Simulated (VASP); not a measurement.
The system is Rb3Tl.

```
Rb Tl
1.0
     0.00000    4.91232    4.91232
     4.91232    0.00000    4.91232
     4.91232    4.91232    0.00000
Rb Tl
3 1
Direct
  0.25000 0.25000 0.25000
  0.75000 0.75000 0.75000
  0.50000 0.50000 0.50000
  0.00000 0.00000 0.00000
```

| Property | Result |
| --- | --- |
| Program | VASP 6.6.1 |
| Task | relaxation of cell and atoms |
| Functional | PBEsol |
| Potentials or basis | VASP PAW PBE potentials, release 64 (Rb_sv, Tl_d) |
| Cutoff | 500 eV |
| k mesh | 3 × 3 × 3 |
| Occupations | fermi-dirac, width 0.1 eV |
| Spin | no spin polarisation |

At the start: pressure -0.4 GPa; volume 59.27 Å³/atom.

Problem. Where does the relaxation end?

Solution. Over 4 steps the energy falls by 8.8 meV/atom and the volume is 53.24 Å³/atom (-10.2 %); space group Fm-3m (No. 225, to 0.1 Å) before and after.

The path:
| step | energy change (eV) | largest force (eV/Å) | pressure (GPa) | volume (Å³) |
| --- | --- | --- | --- | --- |
| 1 | 0.0000 | 0.0000 | -0.44 | 237.08 |
| 2 | -0.0138 | 0.0000 | -0.36 | 231.56 |
| 3 | -0.0332 | 0.0000 | -0.12 | 218.89 |
| 4 | -0.0353 | 0.0000 | 0.01 | 212.98 |

Final structure:
```
Rb Tl
1.0
     0.00000    4.73990    4.73990
     4.73990    0.00000    4.73990
     4.73990    4.73990    0.00000
Rb Tl
3 1
Cartesian
  2.3700 2.3700 2.3700
  7.1099 7.1099 7.1099
  4.7399 4.7399 4.7399
  4.7399 9.4798 4.7399
```

Caveat: the k points lie up to 0.38 Å⁻¹ apart in the final cell; the PAW data sets were made with another functional, which shifts forces and pressure a little.

The PBEsol cell relaxation behind this (4 atoms in its input) took 2.2 min on one MPI rank of Intel Xeon 8481C. The command was `mpirun -np 1 vasp_std > vasp.out`. The host was shared, so the time is rough.
